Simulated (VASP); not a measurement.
Rh:

```xyz
7
Lattice="2.7247 0.0000 0.0000 -1.3624 2.3597 0.0000 0.0000 0.0000 15.3464" Properties=species:S:1:pos:R:3 pbc="T T T"
Rh    0.0000    0.0000    0.0000
Rh    0.0000    1.5731    2.1923
Rh    0.0000    0.0000    4.3847
Rh    1.3624    0.7866    6.5770
Rh    0.0000    0.0000    8.7694
Rh    0.0000    1.5731   10.9617
Rh    1.3624    0.7866   13.1541
```

| Quantity | Value |
| --- | --- |
| Program | VASP 6.6.1 |
| Task | relaxation of cell and atoms |
| Functional | PBE |
| Potentials or basis | VASP PAW PBE potentials, release 64 (Rh_pv) |
| Cutoff | 600 eV |
| k mesh | 18 × 18 × 3 |
| Occupations | gaussian, width 0.1 eV |
| Spin | no spin polarisation |

At the start: pressure -0.7 GPa; volume 14.10 Å³/atom.

How do energy, volume and symmetry change on relaxing?

Over 8 steps the energy falls by 2.0 meV/atom and the volume is 14.05 Å³/atom (-0.3 %); space group P-3m1 (No. 164, to 0.1 Å) before and after.

The path:
| step | energy change (eV) | largest force (eV/Å) | pressure (GPa) | volume (Å³) |
| --- | --- | --- | --- | --- |
| 1 | 0.0000 | 0.0646 | -0.66 | 98.67 |
| 2 | -0.0093 | 0.0263 | 1.47 | 97.83 |
| 3 | -0.0134 | 0.0414 | 0.66 | 98.13 |
| 4 | -0.0122 | 0.0105 | -1.14 | 98.83 |
| 5 | -0.0141 | 0.0304 | -0.01 | 98.39 |
| 6 | -0.0141 | 0.0292 | -0.05 | 98.39 |
| 7 | -0.0141 | 0.0112 | -0.01 | 98.38 |
| 8 | -0.0141 | 0.0079 | 0.00 | 98.37 |

Final structure:
```
Rh
1.0
     2.70936    0.00000    0.00000
    -1.35468    2.34637    0.00000
     0.00000    0.00000   15.47460
Rh
7
Cartesian
  0.0000 0.0000 15.4700
  0.0000 1.5642 2.2138
  0.0000 0.0000 4.4213
  1.3547 0.7821 6.6288
  0.0000 0.0000 8.8472
  0.0000 1.5642 11.0520
  1.3547 0.7821 13.2653
```

Run time: the PBE cell relaxation behind this (7 atoms in its input) took 26 min of wall time on 4 MPI ranks of virtual AMD Turin. Launch command: `mpirun -np 4 vasp_std > vasp.out`. The host was shared, so the time is rough.
